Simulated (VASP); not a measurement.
# TaS2 in VASP: a series of runs

TaS2 is run at these levels: PBE+D3(BJ); tasks: single point.

Program: VASP 6.6.1. These are calculated values, not measurements. Logs are shortened: lines on timing, memory, paths and dates and some standing lists are left out, and cuts for length are marked.

**1. The cell of the first run**

The cell holds a slab with vacuum, 3 atoms: a = 3.544 Å, b = 3.544 Å, c = 32.000 Å, α = 90.00°, β = 90.00°, γ = 120.00°.

**2. Single point, PBE+D3(BJ)**

INCAR reads:

```
SYSTEM = TaS2
PREC = Accurate ; ENCUT = 400
EDIFF = 1E-6 ; ISMEAR = 0
SIGMA = 0.1 ; LREAL = .FALSE.
LASPH = .TRUE. ; NELM = 120
ALGO = Normal ; ISIF = 2
LWAVE = .FALSE. ; LCHARG = .FALSE.
LDIPOL = .TRUE. ; IDIPOL = 3
DIPOL = 0.5 0.5 0.500 ; GGA = PE
IVDW = 12 ; NBANDS = 18
GGA_COMPAT = .FALSE. ; NELMDL = -8
```

KPOINTS reads:

```
regular mesh
0
G
  15 15 1
  0 0 0
```

POSCAR reads:

```
TaS2
1.0
    3.5440000000      0.0000000000      0.0000000000
   -1.7720000000      3.0691940310      0.0000000000
    0.0000000000      0.0000000000     32.0000000000
Ta S
1 2
Direct
    0.0000000000      0.0000000000      0.5000000000
    0.3333333333      0.6666666667      0.5494531250
    0.6666666667      0.3333333333      0.4505468750
```

Potentials or basis: VASP PAW PBE potentials, release 64 (Ta_pv, S).

Run with:

```console
$ cat potpaw_PBE.64/Ta_pv/POTCAR potpaw_PBE.64/S/POTCAR > POTCAR
$ mpirun -np 1 vasp_std > vasp.out
```

OUTCAR:

```text
SYSTEM = TaS2
   PREC = Accurate
   ENCUT = 400
   EDIFF = 1E-6
   ISMEAR = 0
   LREAL = .FALSE.
   LASPH = .TRUE.
   NELM = 120
   ISIF = 2
   GGA = PE
   IVDW = 12
   NELMDL = -8
 IVDW          = 12

 ion  position               nearest neighbor table
   1  0.000  0.000  0.500-   2 2.59   3 2.59   2 2.59   3 2.59   3 2.59   2 2.59
   2  0.333  0.667  0.549-   1 2.59   1 2.59   1 2.59
   3  0.667  0.333  0.451-   1 2.59   1 2.59   1 2.59

  LATTYP: Found a hexagonal cell.
 ALAT       =     3.5440000000
 C/A-ratio  =     9.0293453725

  Lattice vectors:

 A1 = (   3.5440000000,   0.0000000000,   0.0000000000)
 A2 = (  -1.7720000000,   3.0691940310,   0.0000000000)
 A3 = (   0.0000000000,   0.0000000000,  32.0000000000)

Analysis of symmetry for initial positions (statically):
=====================================================================
 Subroutine PRICEL returns:
 Original cell was already a primitive cell.

 Routine SETGRP: Setting up the symmetry group for a
 hexagonal supercell.

 Subroutine GETGRP returns: Found 12 space group operations
 (whereof 12 operations were pure point group operations)
 out of a pool of 24 trial point group operations.

The static configuration has the point symmetry D_3d.

Analysis of symmetry for dynamics (positions and initial velocities):
=====================================================================
 Subroutine PRICEL returns:
 Original cell was already a primitive cell.

 Routine SETGRP: Setting up the symmetry group for a
 hexagonal supercell.

 Subroutine GETGRP returns: Found 12 space group operations
 (whereof 12 operations were pure point group operations)
 out of a pool of 24 trial point group operations.

The dynamic configuration has the point symmetry D_3d.

 Subroutine INISYM returns: Found 12 space group operations
 (whereof 12 operations are pure point group operations),
 and found     1 'primitive' translations

----------------------------------------------------------------------------------------

                                     Primitive cell

  volume of cell :     348.0712

  direct lattice vectors                    reciprocal lattice vectors
     3.544000000  0.000000000  0.000000000     0.282167043  0.162909218  0.000000000
    -1.772000000  3.069194031  0.000000000     0.000000000  0.325818436  0.000000000
     0.000000000  0.000000000 32.000000000     0.000000000  0.000000000  0.031250000

[... 90 lines left out ...]
   NFREE  =      0    steps in history (QN), initial steepest desc. (CG)
   ISIF   =      2    stress and relaxation
   ISYM   =      2    0-nonsym 1-usesym 2-fastsym
   POTIM  = 0.5000    time-step for ionic-motion
   TEBEG  =    0.0;   TEEND  =   0.0 temperature during run
   PSTRESS=    0.0 pullay stress
   NELECT =      23.0000    total number of electrons
   NUPDOWN=      -1.0000    fix difference up-down
   EMIN   =  10.00;   EMAX   =-10.00  energy-range for DOS
   EFERMI =   0.00;   METHOD = LEGACY
   ISMEAR =     0;   SIGMA  =   0.10  broadening in eV -4-tet -1-fermi 0-gaus
   EFERMI_NEDOS =   21; number of points for ismear=-14 and -15
   IALGO  =     38    algorithm
   IMIX   =      4    mixing-type and parameters
     AMIX     =   0.40;   BMIX     =  1.00
     AMIX_MAG =   1.60;   BMIX_MAG =  1.00
  volume/ion in A,a.u.               =     116.02       782.97
  Fermi-wavevector in a.u.,A,eV,Ry     =   0.661853  1.250720  5.960021  0.438049
  Thomas-Fermi vector in A             =   1.734741
   LORBIT       =      0    0 simple, 1 ext, 2 COOP (PROOUT), +10 PAW based schemes
   GGA     = PE    functional components
   LHFCALC =     F    Hartree Fock is set to
   AEXX    =    0.0000 exact exchange contribution
   IVDW    =    12    specifies the selected vdW correction
   LEPSILON=     F    determine dielectric tensor
   LRPA    =     F    only Hartree local field effects (RPA)
 non-spin polarized calculation
 Gauss-broadening in eV      SIGMA  =   0.10
  energy-cutoff  :      400.00
  volume of cell :      348.07
 maximum number of plane-waves:      6360
 NGX is ok and might be reduce to    24
   NGX = 11   NGY = 11   NGZ =105

 number of electron      22.9999999 magnetization

 dipolmoment           0.000000      0.000000     -0.000000 electrons x Angstroem

 Free energy of the ion-electron system (eV)
  ---------------------------------------------------
  ext. energy  EPLUGINS =         0.00000000
  ---------------------------------------------------
  free energy    TOTEN  =       -22.80908593 eV

  energy without entropy =      -22.79937563  energy(sigma->0) =      -22.80423078

 E-fermi :  -3.4296     XC(G=0):  -2.2066

 val. band max:       -3.4873075135   @ k =   0.3333   0.1333   0.0000
 cond. band min:      -3.4128868589   @ k =   0.1333  -0.0000   0.0000
 fundamental gap:      0.0744206545
 Fermi energy:        -3.4295651123

 k-point     1 :       0.0000    0.0000    0.0000
  band No.  band energies     occupation
      1     -39.1749      2.00000
      2     -39.1749      2.00000
      3     -39.1044      2.00000
      4     -17.3786      2.00000
      5     -16.2533      2.00000
      6      -9.0156      2.00000
[... 481 lines left out ...]
      5     -15.8428      2.00000
      6      -8.9369      2.00000
[... 10 lines left out ...]
     17       2.1644      0.00000
     18       2.8360      0.00000

 [... further k-points ...]

------------------------ aborting loop because EDIFF is reached ----------------------------------------

 vacuum level on the upper side and lower side of the slab       (xc-potential included)        -0.007        -0.007

 Edisp (eV)   -0.74842

 E8    (eV) :    -0.3417

  FORCE on cell =-STRESS in cart. coord.  units (eV):
  Direction    XX          YY          ZZ          XY          YZ          ZX
  --------------------------------------------------------------------------------------
  -------------------------------------------------------------------------------------
  Total      -6.14469    -6.14469    -5.01971     0.00000     0.00000     0.00000
  in kB     -28.28413   -28.28413   -23.10582     0.00000     0.00000     0.00000
  external pressure =      -26.56 kB  Pullay stress =        0.00 kB

 VOLUME and BASIS-vectors are now :
 -----------------------------------------------------------------------------
  energy-cutoff  :      400.00
  volume of cell :      348.07
      direct lattice vectors                 reciprocal lattice vectors
     3.544000000  0.000000000  0.000000000     0.282167043  0.162909218  0.000000000
    -1.772000000  3.069194031  0.000000000     0.000000000  0.325818436  0.000000000
     0.000000000  0.000000000 32.000000000     0.000000000  0.000000000  0.031250000

 POSITION                                       TOTAL-FORCE (eV/Angst)
 -----------------------------------------------------------------------------------
      0.00000      0.00000     16.00000         0.000000      0.000000      0.000000
     -0.00000      2.04613     17.58250         0.000000      0.000000     -1.578514
      1.77200      1.02306     14.41750        -0.000000     -0.000000      1.578514
 -----------------------------------------------------------------------------------
    total drift:                               -0.000000      0.000000      0.000000

  FREE ENERGIE OF THE ION-ELECTRON SYSTEM (eV)
  ---------------------------------------------------
  free  energy   TOTEN  =       -23.5575104749 eV

  energy  without entropy=      -23.5478001750  energy(sigma->0) =      -23.55265532

 vacuum level on the upper side and lower side of the slab         1.797         1.797
```

It took 2.8 min on 1 thread of Intel Xeon 8481C, shared host; peak memory 0.37 GiB.

What came out:

| Item | Value |
| --- | --- |
| Free energy | -23.5575 eV |
| Largest force | 1.579 eV/Å |
| Band gap on the k mesh | zero (an odd number of electrons rules out a gap without spin polarisation) |
| Dispersion energy per atom | -0.249 eV |

Forces in eV/Å, atoms in the order of the input:
```
Ta   0.000  0.000  0.000
S    0.000  0.000 -1.579
S    0.000  0.000  1.579
```

Caveat: spin-orbit coupling is left out, which moves the levels of the heavy elements; an odd number of electrons without spin polarisation forces a metal; a magnetic or distorted state may lie lower.

**3. Single point, PBE+D3(BJ)**

This run uses another cell than the first one.

INCAR reads:

```
PREC     = Accurate       # precision mode
ENCUT    = 400            # plane-wave cutoff, eV
EDIFF    = 1E-6           # SCF threshold, eV
ISMEAR   = 0              # smearing method
SIGMA    = 0.1            # smearing width, eV
LREAL    = False          # projectors in reciprocal space
LASPH    = True           # aspherical terms in the spheres
NELM     = 120            # most SCF steps
ALGO     = Normal         # electronic algorithm
ISIF     = 2              # what is computed and relaxed
LWAVE    = False          # write WAVECAR
LCHARG   = False          # write CHGCAR
LDIPOL   = True         
IDIPOL   = 3            
DIPOL    = 0.5 0.5 0.500
GGA      = PE             # functional
IVDW     = 12             # dispersion correction
NBANDS   = 18             # bands
GGA_COMPAT= False        
NELMDL   = -8
```

KPOINTS reads:

```
Automatic mesh
0
Gamma
  15 15 1
```

POSCAR reads:

```
TaS2
1.0
    3.1430000000      0.0000000000      0.0000000000
   -1.5715000000      2.7219178441      0.0000000000
    0.0000000000      0.0000000000     32.0000000000
Ta S
1 2
Direct
    0.0000000000      0.0000000000      0.5000000000
    0.3333333333      0.6666666667      0.5494531250
    0.6666666667      0.3333333333      0.4505468750
```

Potentials or basis: VASP PAW PBE potentials, release 64 (Ta_pv, S).

Run with:

```console
$ cat potpaw_PBE.64/Ta_pv/POTCAR potpaw_PBE.64/S/POTCAR > POTCAR
$ mpirun -np 1 vasp_std > vasp.out
```

Wall time 2.3 min (1 thread of Intel Xeon 8481C, shared host); peak memory 0.37 GiB.

The run converged. Its results:

| Quantity | Value |
| --- | --- |
| Free energy | -23.6501 eV |
| Largest force | 0.886 eV/Å |
| Band gap on the k mesh | zero (an odd number of electrons rules out a gap without spin polarisation) |
| Dispersion energy per atom | -0.322 eV |

Forces on the atoms (eV/Å):
```
Ta   0.000  0.000  0.000
S    0.000  0.000  0.886
S    0.000  0.000 -0.886
```

Levels at points of the mesh, in eV from the Fermi level:
| k point | band 8 | band 9 | band 10 | band 11 | band 12 | band 13 | band 14 | band 15 |
| --- | --- | --- | --- | --- | --- | --- | --- | --- |
| (0.00, 0.00, 0.00) | -3.28 | -2.95 | -0.05 | 0.08 | 0.08 | 0.62 | 0.62 | 4.59 |

Caveat: spin-orbit coupling is left out, which moves the levels of the heavy elements; an odd number of electrons without spin polarisation forces a metal; a magnetic or distorted state may lie lower.

(Continued in part 2 of 2.)

The gap in the log of VASP goes by the Fermi energy; the results here count the filled bands.